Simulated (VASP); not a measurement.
# Co (P6_3/mmc) in VASP: further runs, part 2 of 2

VASP 6.6.1. Earlier steps stand in the parts before.

### 3 Single point, LDA

This run uses another cell than the first one, of 9.64 Å³/atom, 1.042 times its volume.

Input file INCAR:

```
SYSTEM = Co
PREC = Accurate
ENCUT = 520
EDIFF = 1E-6
ISMEAR = -1
SIGMA = 0.1
LREAL = .FALSE.
LASPH = .TRUE.
NELM = 100
ALGO = Normal
ISIF = 2
LWAVE = .FALSE.
LCHARG = .FALSE.
GGA = CA
NBANDS = 16
```

Input file KPOINTS:

```
Automatic mesh
0
G
  25 25 13
  0 0 0
```

Input file POSCAR:

```
Co
1.0
    2.3995686431      0.0000000000      0.0000000000
   -1.1997843215      2.0780874031      0.0000000000
    0.0000000000      0.0000000000      3.8656883452
Co
2
Direct
    0.3333333333      0.6666666667      0.2500000000
    0.6666666667      0.3333333333      0.7500000000
```

Potentials or basis: VASP PAW LDA potentials, release 64 (Co).

On the command line:

```bash
$ cat potpaw_LDA.64/Co/POTCAR > POTCAR
$ mpirun -np 1 vasp_std > vasp.out
```

It took 76 s on 1 thread of AMD EPYC 7R13 (Zen 3), shared host; peak memory 0.19 GiB.

The run converged. Its results:

- Free energy: -16.1604 eV
- Pressure: -0.9 GPa
- Band gap on the k mesh: zero (band 9 reaches 12.19 eV, above the bottom of band 10 at 10.47 eV)

Stress tensor (GPa, compression positive):
```
-0.89  0.00  0.00
 0.00 -0.89  0.00
 0.00  0.00 -0.99
```

Levels at points of the mesh, in eV from the Fermi level:
```
           k point  band 5  band 6  band 7  band 8  band 9  band 10  band 11  band 12  band 13  band 14
(0.00, 0.00, 0.00)   -2.11   -1.70   -1.70   -1.28   -1.28    -0.06     0.12     0.12     7.95    22.89
```

Caveat: the run has no spin polarisation. Spin polarisation is off, so any magnetic state and its effect on volume and gap are missing.

### 4 Single point, LDA (volume scaled by 1.04)

Input file INCAR:

```
ALGO = Normal
EDIFF = 1E-6
ENCUT = 520
ISIF = 2
ISMEAR = -1
LASPH = True
LCHARG = True
LELF = True
LREAL = False
LVHAR = True
LWAVE = False
NBANDS = 16
NELM = 100
PREC = Accurate
SIGMA = 0.1
```

Input file KPOINTS:

```
k-points
0
Gamma
  25 25 13
```

Input file POSCAR:

```
Co
1.0
    2.4311455359      0.0000000000      0.0000000000
   -1.2155727679      2.1054337944      0.0000000000
    0.0000000000      0.0000000000      3.9165584992
Co
2
Direct
    0.3333333333      0.6666666667      0.2500000000
    0.6666666667      0.3333333333      0.7500000000
```

On the command line:

```bash
$ cat potpaw_LDA.64/Co/POTCAR > POTCAR
$ mpirun -np 1 vasp_std > vasp.out
```

Run time: 77 s. Hardware: 1 thread of AMD EPYC 7R13 (Zen 3), shared host; peak memory 0.19 GiB.

It converged, with:

```
Free energy            : -16.1290 eV
Pressure               : -11.8 GPa
Band gap on the k mesh : zero (band 9 reaches 11.51 eV, above the bottom of band 10 at 9.89 eV)
```

Stress tensor (GPa, compression positive):
```
-11.63   0.00   0.00
  0.00 -11.63   0.00
  0.00   0.00 -12.00
```

Levels at points of the mesh, in eV from the Fermi level:
```tsv
k point	band 5	band 6	band 7	band 8	band 9	band 10	band 11	band 12	band 13	band 14
(0.00, 0.00, 0.00)	-1.99	-1.60	-1.60	-1.20	-1.20	-0.02	0.12	0.12	7.60	22.60
```

Caveat: the cell differs from its parent crystal (volume scaled by 1.04); the run has no spin polarisation. Spin polarisation is off, so any magnetic state and its effect on volume and gap are missing.

### 5 Single point, LDA (volume scaled by 1.08)

Input file INCAR:

```
SYSTEM = Co
PREC = Accurate ; ENCUT = 520
EDIFF = 1E-7 ; ISMEAR = -1
SIGMA = 0.1 ; LREAL = .False.
LASPH = .True. ; NELM = 100
ALGO = Normal ; ISIF = 2
LWAVE = .False. ; LCHARG = .True.
LELF = .True. ; LVHAR = .True.
NBANDS = 16
```

Input file KPOINTS:

```
Automatic mesh
0
Gamma
  25 25 13
  0 0 0
```

Input file POSCAR:

```
Co
1.0
    2.4619227973      0.0000000000      0.0000000000
   -1.2309613986      2.1320876846      0.0000000000
    0.0000000000      0.0000000000      3.9661404526
Co
2
Direct
    0.3333333333      0.6666666667      0.2500000000
    0.6666666667      0.3333333333      0.7500000000
```

Potentials or basis: VASP PAW LDA potentials, release 64 (Co).

On the command line:

```bash
$ cat potpaw_LDA.64/Co/POTCAR > POTCAR
$ mpirun -np 1 vasp_std > vasp.out
```

OUTCAR:

```text
SYSTEM = Co
   PREC = Accurate
   ENCUT = 520
   EDIFF = 1E-7
   ISMEAR = -1
   LREAL = .False.
   LASPH = .True.
   NELM = 100
   ISIF = 2

 ion  position               nearest neighbor table
   1  0.333  0.667  0.250-   2 2.44   2 2.44   2 2.44   2 2.44   2 2.44   2 2.44
   2  0.667  0.333  0.750-   1 2.44   1 2.44   1 2.44   1 2.44   1 2.44   1 2.44

  LATTYP: Found a hexagonal cell.
 ALAT       =     2.4619227973
 C/A-ratio  =     1.6109930242

  Lattice vectors:

 A1 = (   2.4619227973,   0.0000000000,   0.0000000000)
 A2 = (  -1.2309613986,   2.1320876846,   0.0000000000)
 A3 = (   0.0000000000,   0.0000000000,   3.9661404526)

Analysis of symmetry for initial positions (statically):
=====================================================================
 Subroutine PRICEL returns:
 Original cell was already a primitive cell.

 Routine SETGRP: Setting up the symmetry group for a
 hexagonal supercell.

 Subroutine GETGRP returns: Found 24 space group operations
 (whereof 12 operations were pure point group operations)
 out of a pool of 24 trial point group operations.

The static configuration has the point symmetry D_3d.
[... 162 lines left out ...]
 E-fermi :  10.4991     XC(G=0): -13.9979

 val. band max:       10.4988090314   @ k =   0.3200   0.3200   0.2308
 cond. band min:      10.4991480401   @ k =   0.2400   0.2400   0.1538
 fundamental gap:      0.0003390087
 Fermi energy:        10.4991432507

 k-point     1 :       0.0000    0.0000    0.0000
  band No.  band energies     occupation
      1       1.4412      2.00000
      2       5.6469      2.00000
      3       8.5970      2.00000
      4       8.6238      2.00000
      5       8.6238      2.00000
      6       8.9877      2.00000
[... 433 lines left out ...]
      3       6.4884      2.00000
      4       8.2078      2.00000
      5       8.4289      2.00000
      6       8.6626      2.00000
[... 8 lines left out ...]
     15      24.4774      0.00000
     16      25.2568      0.00000

 [... further k-points ...]

------------------------ aborting loop because EDIFF is reached ----------------------------------------

  FORCE on cell =-STRESS in cart. coord.  units (eV):
  Direction    XX          YY          ZZ          XY          YZ          ZX
  --------------------------------------------------------------------------------------
  -------------------------------------------------------------------------------------
  Total       -2.6123433     -2.6123433     -2.6887150     -0.0000000     -0.0000000      0.0000000
  in kB     -201.0449898   -201.0449897   -206.9225287     -0.0000000     -0.0000000      0.0000000
  external PRESSURE =    -203.0041694 kB  Pullay stress =       0.0000000 kB

 VOLUME and BASIS-vectors are now :
 -----------------------------------------------------------------------------
  energy-cutoff  :      520.00
  volume of cell :       20.82
      direct lattice vectors                 reciprocal lattice vectors
     2.461922797  0.000000000  0.000000000     0.406186579  0.234511931  0.000000000
    -1.230961399  2.132087685  0.000000000     0.000000000  0.469023862  0.000000000
     0.000000000  0.000000000  3.966140453     0.000000000  0.000000000  0.252134288

 POSITION                                       TOTAL-FORCE (eV/Angst)
 -----------------------------------------------------------------------------------
     -0.00000      1.42139      0.99154        -0.000000      0.000000      0.000000
      1.23096      0.71070      2.97461         0.000000     -0.000000      0.000000
 -----------------------------------------------------------------------------------
    total drift:                               -0.000000      0.000000     -0.000000

  FREE ENERGIE OF THE ION-ELECTRON SYSTEM (eV)
  ---------------------------------------------------
  free  energy   TOTEN  =       -16.0511160171 eV

  energy  without entropy=      -15.8711963141  energy(sigma->0) =      -15.96115617
```

Run time: 78 s. Hardware: 1 thread of AMD EPYC 7R13 (Zen 3), shared host; peak memory 0.2 GiB.

What came out:

| Item | Value |
| --- | --- |
| Free energy | -16.0511 eV |
| Pressure | -20.3 GPa |
| Band gap on the k mesh | zero (band 9 reaches 10.88 eV, above the bottom of band 10 at 9.35 eV) |

Caveat: the cell differs from its parent crystal (volume scaled by 1.08); the run has no spin polarisation.

### 6 Summary

| cell | gap on the mesh (eV) | pressure (GPa) |
| --- | --- | --- |
| a = 2.367, b = 2.367, c = 3.813 Å, angles 90.0, 90.0, 120.0°, 2 atoms | none | 12.8 |
| a = 2.400, b = 2.400, c = 3.866 Å, angles 90.0, 90.0, 120.0°, 2 atoms | none | -0.9 |
| a = 2.431, b = 2.431, c = 3.917 Å, angles 90.0, 90.0, 120.0°, 2 atoms | none | -11.8 |
| a = 2.462, b = 2.462, c = 3.966 Å, angles 90.0, 90.0, 120.0°, 2 atoms | none | -20.3 |

Alike in all rows: task single point; level LDA; potentials or basis VASP PAW LDA potentials, release 64 (Co); no spin polarisation; k mesh 25 × 25 × 13; cutoff (eV) 520; smearing fermi-dirac 0.1 eV.

Caveats: the run has no spin polarisation.

Total energies depend on the potentials used, so only differences within one code and one set of settings carry meaning.
